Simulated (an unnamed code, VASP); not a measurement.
**MgZrH5: VASP beside the unnamed code**

```
CELL_PARAMETERS angstrom
3.51388 0.00000 0.00000
0.00000 3.51388 0.00000
0.00000 0.00000 4.40751
ATOMIC_POSITIONS crystal
Mg 0.50000 0.50000 0.00000
Zr 0.00000 0.00000 0.50000
H 0.00000 0.50000 0.26468
H 0.00000 0.50000 0.73532
H 0.50000 0.00000 0.26468
H 0.50000 0.00000 0.73532
H 0.00000 0.00000 0.00000
```

Change from the starting cell: species swapped into the TlPPt5 type (P4/mmm, No. 123).

Alike in both runs: functional PBE; k mesh 10 × 10 × 8; occupations gaussian, width 0.1 eV; no spin polarisation.

The unnamed code relaxed the structure, and its values are those at the end. VASP's run is a single point on that final structure, the one shown.

|  | VASP | unnamed code |
| --- | --- | --- |
| version | VASP 6.6.1 | unnamed code |
| potentials or method | VASP PAW PBE potentials, release 64 (Mg, Zr_sv, H) | scalar-relativistic, plane waves, PAW |
| plane-wave cutoff (eV) | 520 | 420 |
| valence electrons in the cell | 19 | 27 |

The unnamed code gave:

| Item | Value |
| --- | --- |
| gap on the k mesh at the Fermi level (eV) | none |
| pressure (GPa) | 0.0 |
| rms of the force components (eV/Å) | 0.000 |

Q: Which values does VASP return?

A: gap on the k mesh at the Fermi level (eV): none; pressure (GPa): -0.3; rms of the force components (eV/Å): 0.004.

A gap of «none» marks a metal or a gap that the smearing closes. VASP's potentials hold 19 valence electrons a cell and the unnamed code's 27, so a difference there can come from the potentials and not from the codes.

Run times:

- unnamed code: 45 s of wall time on 1 thread of an Arm Neoverse N1, started by `dft run input.yaml --threads 1 --pin off --max-ram 2048MiB --backend cpu --events-out ev --progress --plain --runs-dir out`.

Each time is that of a single run on a shared host, so it is rough. The unnamed code's time covers its whole relaxation, of 4 steps. The unnamed code was a development build.
